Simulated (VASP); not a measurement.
Here is a VASP 6.6.1 calculation.

Contents of INCAR:

```
SYSTEM = Ir
PREC = Accurate ; ENCUT = 500
EDIFF = 1E-7 ; ISMEAR = -1
SIGMA = 0.1 ; LREAL = .FALSE.
LASPH = .TRUE. ; NELM = 120
ALGO = Normal ; ISIF = 3
LWAVE = .FALSE. ; LCHARG = .FALSE.
GGA = PE ; IBRION = 2
NSW = 100 ; EDIFFG = -0.05
GGA_COMPAT = .FALSE. ; NELMIN = 4
```

Contents of KPOINTS:

```
regular mesh
0
G
  22 22 22
  0 0 0
```

Contents of POSCAR:

```
Ir
1.0
    2.5791141435      0.0000000000      0.0000000000
    0.0000000000      2.5791141435      0.0000000000
    0.0000000000      0.0000000000      2.5791141435
Ir
1
Direct
    0.0000000000      0.0000000000      0.0000000000
```

Potentials or basis: VASP PAW PBE potentials, release 64 (Ir).

Run with:

```console
$ cat potpaw_PBE.64/Ir/POTCAR > POTCAR
$ mpirun -np 1 vasp_std > vasp.out
```

**Question.** Predict the space group after relaxing (to 0.1 Å).

**Answer.** Pm-3m (No. 221).

**Question.** What does it give for the band gap on the k mesh?

**Answer.** Zero (an odd number of electrons rules out a gap without spin polarisation).

Final structure:
```
Ir
1.0
     2.57219    0.00000    0.00000
     0.00000    2.57219    0.00000
     0.00000    0.00000    2.57219
Ir
1
Direct
  0.00000 0.00000 0.00000
```

Caveat: spin-orbit coupling is left out, which moves the levels of the heavy elements.

Timing: the PBE cell relaxation behind this took 1.9 min on one MPI rank of Intel Xeon 8259CL. The host was shared with other jobs.
